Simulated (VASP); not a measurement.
# Si11NO24 (a cell with a defect) in VASP: further runs

Si11NO24 (a cell with a defect) is run at these levels: PBE, r2SCAN; tasks: electric field gradients.

Everything below comes from runs of VASP 6.6.1. Logs are shortened: lines on timing, memory, paths and dates and some standing lists are left out, and cuts for length are marked.

## (1) The cell of the first run

The cell holds a defect, 36 atoms: a = 10.088 Å, b = 10.088 Å, c = 7.309 Å, α = 113.37°, β = 113.37°, γ = 115.16°.

## (2) Electric field gradients, PBE

The input, INCAR:

```
SYSTEM = Si11NO24
PREC     = Accurate       ! precision mode
ENCUT    = 520            ! plane-wave cutoff, eV
EDIFF    = 1E-8           ! SCF threshold, eV
ISMEAR   = -1             ! smearing method
SIGMA    = 0.01           ! smearing width, eV
LREAL    = Auto         
LASPH    = .True.         ! aspherical terms in the spheres
NELM     = 60             ! most SCF steps
ALGO     = Normal         ! electronic algorithm
ISIF     = 2              ! what is computed and relaxed
LWAVE    = .False.        ! write WAVECAR
LCHARG   = .False.        ! write CHGCAR
GGA      = PE             ! functional
LEFG     = .True.       
NELECT   = 192.0        
NBANDS   = 120            ! bands
LUSENCCL = .False.
```

The input, KPOINTS:

```
regular mesh
0
Gamma
  3 3 4
  0 0 0
```

The input, POSCAR:

```
Si11NO24
1.0
   -7.3745400000      4.2576926541      5.4084000000
    7.3745400000     -4.2576926541      5.4084000000
    2.4581800000      4.2576926541     -5.4084000000
N Si O
1 11 24
Direct
    0.3333333334      0.5681983334      0.2348650000
    0.8333333334      0.0681983334      0.2348650000
    0.8333333334      0.5681983334      0.7348650000
    0.3333333334      0.0681983334      0.7348650000
    0.4015316666      0.1666666666      0.2348650000
    0.9015316666      0.6666666666      0.2348650000
    0.9015316666      0.1666666666      0.7348650000
    0.4015316666      0.6666666666      0.7348650000
    0.2651350000      0.2651350000      0.5302700000
    0.7651350000      0.7651350000      0.5302700000
    0.7651350000      0.2651350000      0.0302700000
    0.2651350000      0.7651350000      0.0302700000
    0.5265800000      0.5995600000      0.3405600000
    0.0265800000      0.0995600000      0.3405600000
    0.0265800000      0.5995600000      0.8405600000
    0.5265800000      0.0995600000      0.8405600000
    0.2991033334      0.5923333334      0.4391900000
    0.7991033333      0.0923333334      0.4391900000
    0.7991033333      0.5923333334      0.9391900000
    0.2991033334      0.0923333334      0.9391900000
    0.3526866666      0.4864766666      0.7202500000
    0.8526866666      0.9864766666      0.7202500000
    0.8526866666      0.4864766666      0.2202500000
    0.3526866666      0.9864766666      0.2202500000
    0.3139800000      0.2410000000      0.3405600000
    0.8139800000      0.7410000000      0.3405600000
    0.8139800000      0.2410000000      0.8405600000
    0.3139800000      0.7410000000      0.8405600000
    0.6400866666      0.3468566666      0.4391900000
    0.1400866666      0.8468566666      0.4391900000
    0.1400866666      0.3468566666      0.9391900000
    0.6400866666      0.8468566666      0.9391900000
    0.8675633334      0.7337733333      0.7202500000
    0.3675633334      0.2337733334      0.7202500000
    0.3675633334      0.7337733333      0.2202500000
    0.8675633334      0.2337733334      0.2202500000
```

Potentials or basis: VASP PAW PBE potentials, release 64 (N, Si, O).

Launch:

```bash
cat potpaw_PBE.64/N/POTCAR potpaw_PBE.64/Si/POTCAR potpaw_PBE.64/O/POTCAR > POTCAR
mpirun -np 1 vasp_std > vasp.out
```

OUTCAR:

```text
SYSTEM = Si11NO24
   PREC = Accurate
   ENCUT = 520
   EDIFF = 1E-8
   ISMEAR = -1
   LREAL = Auto
   LASPH = .True.
   NELM = 60
   ISIF = 2
   GGA = PE
   NELECT = 192.0

 ion  position               nearest neighbor table
   1  0.333  0.568  0.235-  13 1.61  31 1.61  35 1.61  17 1.61
   2  0.833  0.068  0.235-  14 1.61  32 1.61  36 1.61  18 1.61   9 3.06  11 3.06   8 3.06   7 3.06

   3  0.833  0.568  0.735-  15 1.61  29 1.61  33 1.61  19 1.61  12 3.06  10 3.06   5 3.06   6 3.06

   4  0.333  0.068  0.735-  16 1.61  30 1.61  20 1.61  34 1.61  11 3.06   9 3.06   6 3.06   5 3.06
[... 35 lines left out ...]
  35  0.368  0.734  0.220-  12 1.61   1 1.61
  36  0.868  0.234  0.220-  11 1.61   2 1.61

  LATTYP: Found a face centered orthorhombic cell.
 ALAT       =     9.8327199999
 B/A-ratio  =     1.1000821746
 C/A-ratio  =     1.7320508076

  Lattice vectors:

 A1 = (  -7.3745400000,   4.2576926541,  -5.4084000000)
 A2 = (  -4.9163600000,   8.5153853082,   0.0000000000)
 A3 = (   2.4581800000,   4.2576926541,  -5.4084000000)

Analysis of symmetry for initial positions (statically):
=====================================================================
 Subroutine PRICEL returns:
 Original cell was already a primitive cell.

 Routine SETGRP: Setting up the symmetry group for a
 face centered orthorhombic supercell.

 Subroutine GETGRP returns: Found  1 space group operations
 (whereof  1 operations were pure point group operations)
 out of a pool of  8 trial point group operations.

The static configuration has the point symmetry C_1 .

Analysis of symmetry for dynamics (positions and initial velocities):
=====================================================================
 Subroutine PRICEL returns:
 Original cell was already a primitive cell.

 Routine SETGRP: Setting up the symmetry group for a
 face centered orthorhombic supercell.

 Subroutine GETGRP returns: Found  1 space group operations
 (whereof  1 operations were pure point group operations)
 out of a pool of  8 trial point group operations.

The dynamic configuration has the point symmetry C_1 .

 Subroutine INISYM returns: Found  1 space group operations
 (whereof  1 operations are pure point group operations),
 and found     1 'primitive' translations

----------------------------------------------------------------------------------------

                                     Primitive cell

  volume of cell :     452.8421

  direct lattice vectors                    reciprocal lattice vectors
    -7.374540000  4.257692654  5.408400000     0.000000000  0.117434498  0.092448783
     7.374540000 -4.257692654  5.408400000     0.101701259  0.058717249  0.092448783
     2.458180000  4.257692654 -5.408400000     0.101701259  0.176151747  0.000000000

  length of vectors
    10.087743926 10.087743926  7.308993515     0.149457816  0.149457816  0.203402517

  position of ions in fractional coordinates (direct lattice)
     0.333333333  0.568198333  0.234865000
     0.833333333  0.068198333  0.234865000
     0.833333333  0.568198333  0.734865000
     0.333333333  0.068198333  0.734865000
     0.401531667  0.166666667  0.234865000
     0.901531667  0.666666667  0.234865000
[... 28 lines left out ...]
     0.367563333  0.733773333  0.220250000
     0.867563333  0.233773333  0.220250000

  ion indices of the primitive-cell ions
   primitive index   ion index
                 1           1
                 2           2
                 3           3
                 4           4
                 5           5
                 6           6
[... 28 lines left out ...]
                35          35
                36          36
[... 82 lines left out ...]
   ISPIN  =      1    spin polarized calculation?
   LNONCOLLINEAR =      F non collinear calculations
   LSORBIT =      F    spin-orbit coupling
   LASPH  =      T    aspherical Exc in radial PAW
   ENCUT  =  520.0 eV  38.22 Ry    6.18 a.u.  18.76 18.76 13.59*2*pi/ulx,y,z
   NELM   =     60;   NELMIN=  2; NELMDL= -5     # of ELM steps
   EDIFF  = 0.1E-07   stopping-criterion for ELM
   LREAL  =      T    real-space projection
   EDIFFG = 0.1E-06   stopping-criterion for IOM
   NSW    =      0    number of steps for IOM
   IBRION =     -1    ionic relax: 0-MD 1-quasi-New 2-CG
   NFREE  =      0    steps in history (QN), initial steepest desc. (CG)
   ISIF   =      2    stress and relaxation
   ISYM   =      2    0-nonsym 1-usesym 2-fastsym
   POTIM  = 0.5000    time-step for ionic-motion
   TEBEG  =    0.0;   TEEND  =   0.0 temperature during run
   PSTRESS=    0.0 pullay stress
   NELECT =     192.0000    total number of electrons
   NUPDOWN=      -1.0000    fix difference up-down
   EMIN   =  10.00;   EMAX   =-10.00  energy-range for DOS
   EFERMI =   0.00;   METHOD = LEGACY
   ISMEAR =    -1;   SIGMA  =   0.01  broadening in eV -4-tet -1-fermi 0-gaus
   EFERMI_NEDOS =   21; number of points for ismear=-14 and -15
   IALGO  =     38    algorithm
   IMIX   =      4    mixing-type and parameters
     AMIX     =   0.40;   BMIX     =  1.00
     AMIX_MAG =   1.60;   BMIX_MAG =  1.00
  volume/ion in A,a.u.               =      12.58        84.89
  Fermi-wavevector in a.u.,A,eV,Ry     =   1.229871  2.324120 20.579945  1.512583
  Thomas-Fermi vector in A             =   2.364742
   LORBIT       =      0    0 simple, 1 ext, 2 COOP (PROOUT), +10 PAW based schemes
   GGA     = PE    functional components
   LHFCALC =     F    Hartree Fock is set to
   AEXX    =    0.0000 exact exchange contribution
   IVDW    =     0    specifies the selected vdW correction
   LEPSILON=     F    determine dielectric tensor
   LRPA    =     F    only Hartree local field effects (RPA)
 non-spin polarized calculation
  energy-cutoff  :      520.00
  volume of cell :      452.84
 maximum number of plane-waves:     12217
 NGX is ok and might be reduce to    80

 number of electron     192.0000006 magnetization

 Free energy of the ion-electron system (eV)
  ---------------------------------------------------
  ext. energy  EPLUGINS =         0.00000000
  ---------------------------------------------------
  free energy    TOTEN  =      -274.01260015 eV

  energy without entropy =     -274.01260009  energy(sigma->0) =     -274.01260012

 E-fermi :   1.1583     XC(G=0):  -9.1321

 val. band max:        1.0088962362   @ k =   0.3333   0.0000   0.2500
 cond. band min:       1.2974823168   @ k =   0.3333   0.3333   0.0000
 fundamental gap:      0.2885860807
 Fermi energy:         1.1583132306

 k-point     1 :       0.0000    0.0000    0.0000
  band No.  band energies     occupation
      1     -20.4961      2.00000
      2     -18.3731      2.00000
      3     -18.3569      2.00000
      4     -18.2551      2.00000
      5     -18.0809      2.00000
      6     -17.7269      2.00000
[... 2098 lines left out ...]
    107      10.1558      0.00000
    108      10.2160      0.00000
 [bands above 108 left out]

------------------------ aborting loop because EDIFF is reached ----------------------------------------

  FORCE on cell =-STRESS in cart. coord.  units (eV):
  Direction    XX          YY          ZZ          XY          YZ          ZX
  --------------------------------------------------------------------------------------
  -------------------------------------------------------------------------------------
  Total        2.4969384      4.2578157      4.5194996      0.0854152      0.6420933      0.0153853
  in kB        8.8342896     15.0643593     15.9902096      0.3022030      2.2717573      0.0544341
  external PRESSURE =      13.2962862 kB  Pullay stress =       0.0000000 kB

 VOLUME and BASIS-vectors are now :
 -----------------------------------------------------------------------------
  energy-cutoff  :      520.00
  volume of cell :      452.84
      direct lattice vectors                 reciprocal lattice vectors
    -7.374540000  4.257692654  5.408400000     0.000000000  0.117434498  0.092448783
     7.374540000 -4.257692654  5.408400000     0.101701259  0.058717249  0.092448783
     2.458180000  4.257692654 -5.408400000     0.101701259  0.176151747  0.000000000

 POSITION                                       TOTAL-FORCE (eV/Angst)
 -----------------------------------------------------------------------------------
      2.30936     -0.00000      3.60560         0.587342      0.010203     -0.105654
     -5.06518      4.25769      3.60560        -0.266349     -0.144695      0.776577
     -0.14882      4.25769      3.60560        -0.172455      0.139278     -0.786616
     -0.14882      4.25769     -1.80280        -0.005582      0.018608      0.115357
     -1.15468      1.99997      1.80280         0.382408     -0.063813      0.538552
     -1.15468      1.99997      7.21120        -0.573427      0.083209      0.211081
[... 28 lines left out ...]
      3.24204     -0.62145      4.76527        -2.126230      4.466364     -2.578767
     -4.13250      3.63624      4.76527         0.069634      0.430071      0.076938
 -----------------------------------------------------------------------------------
    total drift:                                0.008392      0.008410      0.031695

  FREE ENERGIE OF THE ION-ELECTRON SYSTEM (eV)
  ---------------------------------------------------
  free  energy   TOTEN  =      -274.0126001490 eV

  energy  without entropy=     -274.0126000916  energy(sigma->0) =     -274.01260012

 Electric field gradients (V/A^2)
---------------------------------------------------------------------
 ion       V_xx      V_yy      V_zz      V_xy      V_xz      V_yz
---------------------------------------------------------------------
   1      11.406   -11.066    -0.340     0.129     0.401    -0.360
   2       8.052    -6.652    -1.401     2.120    -1.047    -2.348
   3       7.785    -6.384    -1.401    -2.132     1.061    -2.129
   4       8.049    -6.427    -1.623     0.229    -0.153    -2.123
   5      -2.226     2.688    -0.462    -7.181     4.367     0.394
   6      -0.828     3.235    -2.407    -6.441     0.102     1.116
[... 28 lines left out ...]
  35     -12.683   -72.571    85.254   -74.777   186.493   -99.267
  36     -20.284    16.675     3.609   -36.501    42.794   -46.722
---------------------------------------------------------------------

 Electric field gradients after diagonalization (V/A^2)
 (convention: |V_zz| > |V_xx| > |V_yy|)
----------------------------------------------------------------------
 ion       V_xx      V_yy      V_zz     asymmetry (V_yy - V_xx)/ V_zz
----------------------------------------------------------------------
   1     -11.079    -0.341    11.420       0.940
   2      -7.716    -0.829     8.545       0.806
   3      -7.352    -0.943     8.295       0.773
   4      -7.232    -0.825     8.057       0.795
   5       8.437     0.640    -9.077       0.859
   6      -5.719    -2.306     8.026       0.425
[... 28 lines left out ...]
  35    -156.575  -117.125   273.700       0.144
  36     -52.791   -33.669    86.460       0.221
----------------------------------------------------------------------

           NMR quadrupolar parameters

 Cq : quadrupolar parameter    Cq=e*Q*V_zz/h
 eta: asymmetry parameters     (V_yy - V_xx)/ V_zz
 Q  : nuclear electric quadrupole moment in mb (millibarn)
----------------------------------------------------------------------
 ion       Cq(MHz)       eta       Q (mb)
----------------------------------------------------------------------
   1       0.028       0.940       1.000
   2       0.021       0.806       1.000
   3       0.020       0.773       1.000
   4       0.019       0.795       1.000
   5      -0.022       0.859       1.000
   6       0.019       0.425       1.000
[... 28 lines left out ...]
  35       0.662       0.144       1.000
  36       0.209       0.221       1.000
----------------------------------------------------------------------
```

Run time: 7.4 min. Hardware: 1 × NVIDIA H100 80GB with 1 thread of AMD EPYC 7R13 (Zen 3), shared host; peak memory 2 GiB.

What came out:

```yaml
Free_energy: -274.0126 eV
Largest_force: 6.019 eV/Å
Largest_electric_field_gradient_by_atom: N +11.4; Si +8.5, +8.3, +8.1, -9.1, +8.0, +20.2, +18.2, +19.7, +17.2 (each value once); O +288.0, +86.4, +86.5, +275.8, +81.3, +87.7, +85.7, +84.1, +87.0, +86.3, +90.1, +85.9, +86.8, +90.7, +87.2, +84.9, +288.4, +86.0, +82.4, +86.2, +273.7 (each value once) V/Å²
```

Forces in eV/Å, atoms in the order of the input:
```
N    0.587  0.010 -0.106
Si  -0.266 -0.145  0.777
Si  -0.172  0.139 -0.787
Si  -0.006  0.019  0.115
Si   0.382 -0.064  0.539
Si  -0.573  0.083  0.211
Si   1.154 -1.354 -2.268
Si   0.008  2.704 -0.190
Si  -0.487  0.056 -0.185
Si   0.393  1.407  2.267
Si   0.281 -0.124 -0.244
Si   0.631 -2.694 -0.092
O    1.049 -4.328 -3.963
O   -0.181 -0.044 -0.277
O   -0.450  0.388  0.156
O   -0.427  0.053 -0.132
O   -2.235 -4.543  2.683
O    0.352  0.410 -0.268
O    0.149 -0.365 -0.018
O    0.205 -0.201 -0.348
O    0.603 -0.002  0.164
O    0.239  0.262  0.058
O    0.238  0.306 -0.112
O   -0.615  0.620 -0.720
O    0.138 -0.296  0.141
O    0.728 -0.382 -0.422
O   -0.256 -0.190  0.497
O   -0.120 -0.328  0.367
O   -0.300 -0.002  0.208
O   -0.310 -0.084  0.072
O    0.984  4.344  4.049
O   -0.363 -0.338 -0.088
O    0.422 -0.452  0.220
O    0.276  0.236  0.196
O   -2.126  4.466 -2.579
O    0.070  0.430  0.077
```

Electric field gradients, principal values (V/Å²):
```tsv
atom	least	middle	greatest (by size)
1 N	-0.341	-11.079	11.420
2 Si	-0.829	-7.716	8.545
3 Si	-0.943	-7.352	8.295
4 Si	-0.825	-7.232	8.057
5 Si	0.640	8.437	-9.077
6 Si	-2.306	-5.719	8.026
7 Si	-2.811	-17.344	20.156
8 Si	-6.823	-11.390	18.213
9 Si	-1.614	-6.689	8.303
10 Si	-4.695	-15.045	19.740
11 Si	-0.941	-7.313	8.254
12 Si	-7.769	-9.442	17.211
13 O	-121.760	-166.257	288.017
14 O	-34.306	-52.061	86.368
15 O	-29.630	-56.913	86.543
16 O	-34.701	-51.814	86.515
17 O	-118.716	-157.096	275.812
18 O	-14.192	-67.144	81.336
19 O	-34.817	-52.882	87.699
20 O	-36.427	-49.234	85.661
21 O	-27.004	-57.113	84.116
22 O	-38.127	-48.840	86.967
23 O	-35.746	-50.588	86.333
24 O	-36.218	-53.853	90.070
25 O	-33.516	-52.416	85.932
26 O	-34.850	-50.860	85.710
27 O	-37.399	-49.387	86.786
28 O	-31.470	-59.183	90.653
29 O	-35.912	-51.325	87.237
30 O	-31.853	-53.048	84.901
31 O	-123.057	-165.338	288.394
32 O	-29.418	-56.588	86.006
33 O	-15.508	-66.933	82.441
34 O	-34.703	-51.483	86.186
35 O	-117.125	-156.575	273.700
36 O	-33.669	-52.791	86.460
```

Caveat: the cell carries a net charge on a neutralising background, which shifts energy and pressure; the cell is charged against a uniform background, so pressure and absolute levels hang on convention; without QUAD_EFG the Cq values of the log hold for a quadrupole moment of 1 mb, not for the nuclei.

(Continued in part 2 of 2.)
